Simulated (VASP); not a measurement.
# MnS (F-43m) in VASP: notebook

MnS is run at these levels: PBEsol; tasks: single point.

Everything below comes from runs of VASP 6.6.1. Logs are shortened: lines on timing, memory, paths and dates and some standing lists are left out, and cuts for length are marked.

### Step 1. The cell of the first run

It takes space group F-43m (No. 216, cubic). The conventional cell has a = 4.965 Å, b = 4.965 Å, c = 4.965 Å, α = 90.00°, β = 90.00°, γ = 90.00°. Within 2.8 Å of Mn (site symmetry -43m) lie 4 S at 2.15 Å. S (site symmetry -43m) has 4 Mn at 2.15 Å within 2.8 Å.

### Step 2. Single point, PBEsol (15.30 Å³/atom)

INCAR

```
ALGO = Normal ; EDIFF = 1E-6
ENCUT = 520 ; GGA = PS
ISIF = 2 ; ISMEAR = 0
LASPH = True ; LCHARG = False
LREAL = False ; LWAVE = False
NBANDS = 16 ; NELM = 80
PREC = Accurate ; SIGMA = 0.15
```

KPOINTS

```
k-points
0
Gamma
  16 16 16
```

POSCAR

```
MnS
1.0
    0.0000000000      2.4823828122      2.4823828122
    2.4823828122      0.0000000000      2.4823828122
    2.4823828122      2.4823828122      0.0000000000
Mn S
1 1
Direct
    0.0000000000      0.0000000000      0.0000000000
    0.7500000000      0.7500000000      0.7500000000
```

Potentials or basis: VASP PAW PBE potentials, release 64 (Mn_pv, S).

Started as:

```bash
$ cat potpaw_PBE.64/Mn_pv/POTCAR potpaw_PBE.64/S/POTCAR > POTCAR
$ mpirun -np 1 vasp_std > vasp.out
```

OUTCAR:

```text
EDIFF = 1E-6
   ENCUT = 520
   GGA = PS
   ISIF = 2
   ISMEAR = 0
   LASPH = True
   LREAL = False
   NELM = 80
   PREC = Accurate

 ion  position               nearest neighbor table
   1  0.000  0.000  0.000-   2 2.15   2 2.15   2 2.15   2 2.15
   2  0.750  0.750  0.750-   1 2.15   1 2.15   1 2.15   1 2.15

  LATTYP: Found a face centered cubic cell.
 ALAT       =     4.9647656244

  Lattice vectors:

 A1 = (   0.0000000000,   2.4823828122,   2.4823828122)
 A2 = (   2.4823828122,   0.0000000000,   2.4823828122)
 A3 = (   2.4823828122,   2.4823828122,   0.0000000000)

Analysis of symmetry for initial positions (statically):
=====================================================================
 Subroutine PRICEL returns:
 Original cell was already a primitive cell.

 Routine SETGRP: Setting up the symmetry group for a
 face centered cubic supercell.

 Subroutine GETGRP returns: Found 24 space group operations
 (whereof 24 operations were pure point group operations)
 out of a pool of 48 trial point group operations.

The static configuration has the point symmetry T_d .

Analysis of symmetry for dynamics (positions and initial velocities):
=====================================================================
 Subroutine PRICEL returns:
 Original cell was already a primitive cell.

 Routine SETGRP: Setting up the symmetry group for a
 face centered cubic supercell.

 Subroutine GETGRP returns: Found 24 space group operations
 (whereof 24 operations were pure point group operations)
 out of a pool of 48 trial point group operations.

The dynamic configuration has the point symmetry T_d .

 Subroutine INISYM returns: Found 24 space group operations
 (whereof 24 operations are pure point group operations),
 and found     1 'primitive' translations

----------------------------------------------------------------------------------------

                                     Primitive cell

  volume of cell :      30.5940

  direct lattice vectors                    reciprocal lattice vectors
     0.000000000  2.482382812  2.482382812    -0.201419377  0.201419377  0.201419377
     2.482382812  0.000000000  2.482382812     0.201419377 -0.201419377  0.201419377
     2.482382812  2.482382812  0.000000000     0.201419377  0.201419377 -0.201419377

  length of vectors
     3.510619440  3.510619440  3.510619440     0.348868595  0.348868595  0.348868595

  position of ions in fractional coordinates (direct lattice)
     0.000000000  0.000000000  0.000000000
     0.750000000  0.750000000  0.750000000

  ion indices of the primitive-cell ions
   primitive index   ion index
                 1           1
                 2           2

----------------------------------------------------------------------------------------

 KPOINTS: k-points

Automatic generation of k-mesh.
 Grid dimensions read from file:
 generate k-points for:   16   16   16

 Generating k-lattice:

  Cartesian coordinates                     Fractional coordinates (reciprocal lattice)
    -0.012588711  0.012588711  0.012588711     0.062500000  0.000000000  0.000000000
     0.012588711 -0.012588711  0.012588711     0.000000000  0.062500000  0.000000000
     0.012588711  0.012588711 -0.012588711     0.000000000  0.000000000  0.062500000

  Length of vectors
     0.021804287  0.021804287  0.021804287

  Shift w.r.t. Gamma in fractional coordinates (k-lattice)
     0.000000000  0.000000000  0.000000000

 Subroutine IBZKPT returns following result:
 ===========================================

 Found    145 irreducible k-points:

 Following reciprocal coordinates:
            Coordinates               Weight
  0.000000  0.000000  0.000000      1.000000
  0.062500  0.000000  0.000000      8.000000
  0.125000  0.000000  0.000000      8.000000
  0.187500  0.000000  0.000000      8.000000
  0.250000  0.000000  0.000000      8.000000
  0.312500  0.000000  0.000000      8.000000
[... 16 lines left out ...]
 -0.125000  0.062500  0.000000     24.000000
 -0.062500  0.062500  0.000000     12.000000
 [... further k-points ...]
   k-points           NKPTS =    145   k-points in BZ     NKDIM =    145   number of bands    NBANDS=     16
   number of dos      NEDOS =    301   number of ions     NIONS =      2
   total plane-waves  NPLWV =  21952
   dimension x,y,z NGX =    28 NGY =   28 NGZ =   28
   dimension x,y,z NGXF=    56 NGYF=   56 NGZF=   56
   ions per type =               1   1
   NGX,Y,Z   is equivalent  to a cutoff of  13.26, 13.26, 13.26 a.u.
   NGXF,Y,Z  is equivalent  to a cutoff of  26.52, 26.52, 26.52 a.u.
 SYSTEM =  unknown system
   PREC   = accura    normal or accurate (medium, high low for compatibility)
   ISTART =      0    job   : 0-new  1-cont  2-samecut
   ICHARG =      2    charge: 1-file 2-atom 10-const
   ISPIN  =      1    spin polarized calculation?
   LNONCOLLINEAR =      F non collinear calculations
   LSORBIT =      F    spin-orbit coupling
   LASPH  =      T    aspherical Exc in radial PAW
   ENCUT  =  520.0 eV  38.22 Ry    6.18 a.u.   6.53  6.53  6.53*2*pi/ulx,y,z
   NELM   =     80;   NELMIN=  2; NELMDL= -5     # of ELM steps
   EDIFF  = 0.1E-05   stopping-criterion for ELM
   LREAL  =      F    real-space projection
   EDIFFG = 0.1E-04   stopping-criterion for IOM
   NSW    =      0    number of steps for IOM
   IBRION =     -1    ionic relax: 0-MD 1-quasi-New 2-CG
   NFREE  =      0    steps in history (QN), initial steepest desc. (CG)
   ISIF   =      2    stress and relaxation
   ISYM   =      2    0-nonsym 1-usesym 2-fastsym
   POTIM  = 0.5000    time-step for ionic-motion
   TEBEG  =    0.0;   TEEND  =   0.0 temperature during run
   PSTRESS=    0.0 pullay stress
   NELECT =      19.0000    total number of electrons
   NUPDOWN=      -1.0000    fix difference up-down
   EMIN   =  10.00;   EMAX   =-10.00  energy-range for DOS
   EFERMI =   0.00;   METHOD = LEGACY
   ISMEAR =     0;   SIGMA  =   0.15  broadening in eV -4-tet -1-fermi 0-gaus
   EFERMI_NEDOS =   21; number of points for ismear=-14 and -15
   IALGO  =     38    algorithm
   IMIX   =      4    mixing-type and parameters
     AMIX     =   0.40;   BMIX     =  1.00
     AMIX_MAG =   1.60;   BMIX_MAG =  1.00
  volume/ion in A,a.u.               =      15.30       103.23
  Fermi-wavevector in a.u.,A,eV,Ry     =   1.396735  2.639446 26.543171  1.950868
  Thomas-Fermi vector in A             =   2.520060
   LORBIT       =      0    0 simple, 1 ext, 2 COOP (PROOUT), +10 PAW based schemes
   GGA     = PS    functional components
   LHFCALC =     F    Hartree Fock is set to
   AEXX    =    0.0000 exact exchange contribution
   IVDW    =     0    specifies the selected vdW correction
   LEPSILON=     F    determine dielectric tensor
   LRPA    =     F    only Hartree local field effects (RPA)
 non-spin polarized calculation
 Gauss-broadening in eV      SIGMA  =   0.15
  energy-cutoff  :      520.00
  volume of cell :       30.59
 maximum number of plane-waves:       869
 NGX is ok and might be reduce to    28
   NGX = 13   NGY = 13   NGZ = 13

 number of electron      18.9999989 magnetization

 Free energy of the ion-electron system (eV)
  ---------------------------------------------------
  ext. energy  EPLUGINS =         0.00000000
  ---------------------------------------------------
  free energy    TOTEN  =       -14.77352144 eV

  energy without entropy =      -14.74383892  energy(sigma->0) =      -14.75868018

 E-fermi :   7.1625     XC(G=0): -11.3706

 val. band max:        7.1618738586   @ k =   0.4375   0.3125   0.0000
 cond. band min:       7.1813635165   @ k =  -0.4375   0.3750   0.1875
 fundamental gap:      0.0194896579
 Fermi energy:         7.1625320231

 k-point     1 :       0.0000    0.0000    0.0000
  band No.  band energies     occupation
      1     -40.3779      2.00000
      2     -40.3779      2.00000
      3     -40.3779      2.00000
      4      -8.0391      2.00000
      5       2.5237      2.00000
      6       2.5237      2.00000
[... 8 lines left out ...]
     15      15.0445      0.00000
     16      15.0445      0.00000

 k-point     2 :       0.0625    0.0000    0.0000
  band No.  band energies     occupation
      1     -40.3788      2.00000
      2     -40.3780      2.00000
      3     -40.3780      2.00000
      4      -7.9981      2.00000
      5       2.4405      2.00000
      6       2.5378      2.00000
[... 8 lines left out ...]
     15      15.1359      0.00000
     16      15.1359      0.00000

 k-point     3 :       0.1250    0.0000    0.0000
  band No.  band energies     occupation
      1     -40.3815      2.00000
      2     -40.3784      2.00000
      3     -40.3784      2.00000
      4      -7.8788      2.00000
      5       2.2113      2.00000
      6       2.5770      2.00000
[... 8 lines left out ...]
     15      15.3736      0.00000
     16      15.3736      0.00000

 k-point     4 :       0.1875    0.0000    0.0000
  band No.  band energies     occupation
      1     -40.3856      2.00000
      2     -40.3791      2.00000
      3     -40.3791      2.00000
      4      -7.6926      2.00000
      5       1.8847      2.00000
      6       2.6324      2.00000
[... 8 lines left out ...]
     15      15.6544      0.00000
     16      15.6544      0.00000
[... 324 lines left out ...]
 k-point    22 :      -0.1875    0.0625    0.0000
  band No.  band energies     occupation
      1     -40.3874      2.00000
      2     -40.3802      2.00000
      3     -40.3791      2.00000
      4      -7.5871      2.00000
      5       1.7434      2.00000
      6       2.6208      2.00000
[... 8 lines left out ...]
     15      15.7008      0.00000
     16      15.7421      0.00000

 k-point    23 :      -0.1250    0.0625    0.0000
  band No.  band energies     occupation
      1     -40.3832      2.00000
      2     -40.3793      2.00000
      3     -40.3785      2.00000
      4      -7.7892      2.00000
      5       2.0686      2.00000
      6       2.5792      2.00000
[... 8 lines left out ...]
     15      15.4375      0.00000
     16      15.5961      0.00000

 k-point    24 :      -0.0625    0.0625    0.0000
  band No.  band energies     occupation
      1     -40.3802      2.00000
      2     -40.3786      2.00000
      3     -40.3781      2.00000
      4      -7.9310      2.00000
      5       2.3168      2.00000
      6       2.5491      2.00000
[... 8 lines left out ...]
     15      15.2114      0.00000
     16      15.3758      0.00000

 [... further k-points ...]
[... 5 lines left out ...]
  --------------------------------------------------------------------------------------
  -------------------------------------------------------------------------------------
  Total       -0.8327629     -0.8327629     -0.8327629     -0.0000000      0.0000000     -0.0000000
  in kB      -43.6109650    -43.6109650    -43.6109650     -0.0000000      0.0000000     -0.0000000
  external PRESSURE =     -43.6109650 kB  Pullay stress =       0.0000000 kB

 VOLUME and BASIS-vectors are now :
 -----------------------------------------------------------------------------
  energy-cutoff  :      520.00
  volume of cell :       30.59
      direct lattice vectors                 reciprocal lattice vectors
     0.000000000  2.482382812  2.482382812    -0.201419377  0.201419377  0.201419377
     2.482382812  0.000000000  2.482382812     0.201419377 -0.201419377  0.201419377
     2.482382812  2.482382812  0.000000000     0.201419377  0.201419377 -0.201419377

 POSITION                                       TOTAL-FORCE (eV/Angst)
 -----------------------------------------------------------------------------------
      0.00000      0.00000      0.00000        -0.000000      0.000000     -0.000000
      3.72357      3.72357      3.72357         0.000000     -0.000000      0.000000
 -----------------------------------------------------------------------------------
    total drift:                               -0.000001     -0.000001     -0.000001

  FREE ENERGIE OF THE ION-ELECTRON SYSTEM (eV)
  ---------------------------------------------------
  free  energy   TOTEN  =       -14.7735214435 eV

  energy  without entropy=      -14.7438389231  energy(sigma->0) =      -14.75868018
```

It took 95 s on 1 thread of Intel Xeon 8259CL, shared host; peak memory 0.21 GiB.

Results:

```
Free energy            : -14.7735 eV
Pressure               : -4.4 GPa
Band gap on the k mesh : zero (an odd number of electrons rules out a gap without spin polarisation)
```

Levels at points of the mesh, in eV from the Fermi level:
| k point | band 7 | band 8 | band 9 | band 10 | band 11 | band 12 |
| --- | --- | --- | --- | --- | --- | --- |
| (0.00, 0.00, 0.00) | -4.64 | -0.71 | -0.71 | 3.65 | 3.66 | 3.66 |
| (0.50, 0.00, 0.00) | -4.35 | -0.47 | -0.47 | -0.32 | 1.92 | 1.92 |
| (0.50, 0.50, 0.00) | -4.00 | -1.70 | -0.16 | -0.06 | 0.26 | 0.26 |

Caveat: the cell stands under tension; the PAW data sets were made with another functional, which shifts forces and pressure a little; an odd number of electrons without spin polarisation forces a metal; a magnetic or distorted state may lie lower; the run has no spin polarisation; semilocal functionals often make such compounds metallic where correlation or magnetic order opens a gap, which also shifts bond lengths.

### Step 3. Single point, PBEsol

INCAR

```
SYSTEM = MnS
PREC = Accurate
ENCUT = 520
EDIFF = 1E-7
ISMEAR = 0
SIGMA = 0.15
LREAL = .False.
LASPH = .True.
NELM = 100
ALGO = Normal
ISIF = 2
LWAVE = .False.
LCHARG = .False.
GGA = PS
NBANDS = 16
```

KPOINTS

```
regular mesh
0
Gamma
  16 16 16
  0 0 0
```

POSCAR is that of step 2.

Potentials or basis: VASP PAW PBE potentials, release 64 (Mn_pv, S).

Started as:

```bash
$ cat potpaw_PBE.64/Mn_pv/POTCAR potpaw_PBE.64/S/POTCAR > POTCAR
$ mpirun -np 1 vasp_std > vasp.out
```

It took 2.1 min on 1 thread of Intel Xeon 8259CL, shared host; peak memory 0.21 GiB.

Results (log left out):

```
Free energy            : -14.7735 eV
Pressure               : -4.4 GPa
Band gap on the k mesh : zero (an odd number of electrons rules out a gap without spin polarisation)
```

Levels at points of the mesh, in eV from the Fermi level:
```tsv
k point	band 7	band 8	band 9	band 10	band 11	band 12
(0.00, 0.00, 0.00)	-4.64	-0.71	-0.71	3.65	3.66	3.66
(0.50, 0.00, 0.00)	-4.35	-0.47	-0.47	-0.32	1.92	1.92
(0.50, 0.50, 0.00)	-4.00	-1.70	-0.16	-0.06	0.26	0.26
```

Caveat: the cell stands under tension; the PAW data sets were made with another functional, which shifts forces and pressure a little; an odd number of electrons without spin polarisation forces a metal; a magnetic or distorted state may lie lower; the run has no spin polarisation; semilocal functionals often make such compounds metallic where correlation or magnetic order opens a gap, which also shifts bond lengths. With open d or f shells a metallic result of PBEsol can be an artefact of self-interaction; +U or a hybrid may open a gap.

### Step 4. Single point, PBEsol (18.70 Å³/atom)

This run uses another cell than the first one, of 18.70 Å³/atom.

INCAR

```
SYSTEM = MnS
PREC = Accurate
ENCUT = 520
EDIFF = 1E-7
ISMEAR = 0
SIGMA = 0.15
LREAL = .False.
LASPH = .True.
NELM = 60
ALGO = Normal
ISIF = 2
LWAVE = .False.
LCHARG = .True.
GGA = PS
LELF = .True.
LVHAR = .True.
NBANDS = 16
```

KPOINTS

```
Automatic mesh
0
Gamma
  16 16 16
  0 0 0
```

POSCAR

```
MnS
1.0
    0.0000000000      2.6540935901      2.6540935901
    2.6540935901      0.0000000000      2.6540935901
    2.6540935901      2.6540935901      0.0000000000
Mn S
1 1
Direct
    0.0000000000      0.0000000000      0.0000000000
    0.7500000000      0.7500000000      0.7500000000
```

Started as:

```bash
$ cat potpaw_PBE.64/Mn_pv/POTCAR potpaw_PBE.64/S/POTCAR > POTCAR
$ mpirun -np 1 vasp_std > vasp.out
```

Run time: 2.1 min. Hardware: 1 thread of Intel Xeon 8259CL, shared host; peak memory 0.22 GiB.

Results (log left out):

```
Free energy            : -14.1703 eV
Pressure               : -20.6 GPa
Band gap on the k mesh : zero (an odd number of electrons rules out a gap without spin polarisation)
```

Levels at points of the mesh, in eV from the Fermi level:
```
           k point  band 6  band 7  band 8  band 9  band 10  band 11  band 12  band 13
(0.00, 0.00, 0.00)   -3.98   -3.98   -0.50   -0.50     2.56     2.64     2.64     2.64
(0.50, 0.00, 0.00)   -3.78   -3.78   -0.34   -0.34    -0.27     1.40     1.40     4.58
(0.50, 0.50, 0.00)   -3.63   -3.63   -1.13   -0.18    -0.06     0.20     0.20     4.57
```

Caveat: the cell stands under tension; the PAW data sets were made with another functional, which shifts forces and pressure a little; an odd number of electrons without spin polarisation forces a metal; a magnetic or distorted state may lie lower; the run has no spin polarisation; semilocal functionals often make such compounds metallic where correlation or magnetic order opens a gap, which also shifts bond lengths. With open d or f shells a metallic result of PBEsol can be an artefact of self-interaction; +U or a hybrid may open a gap.
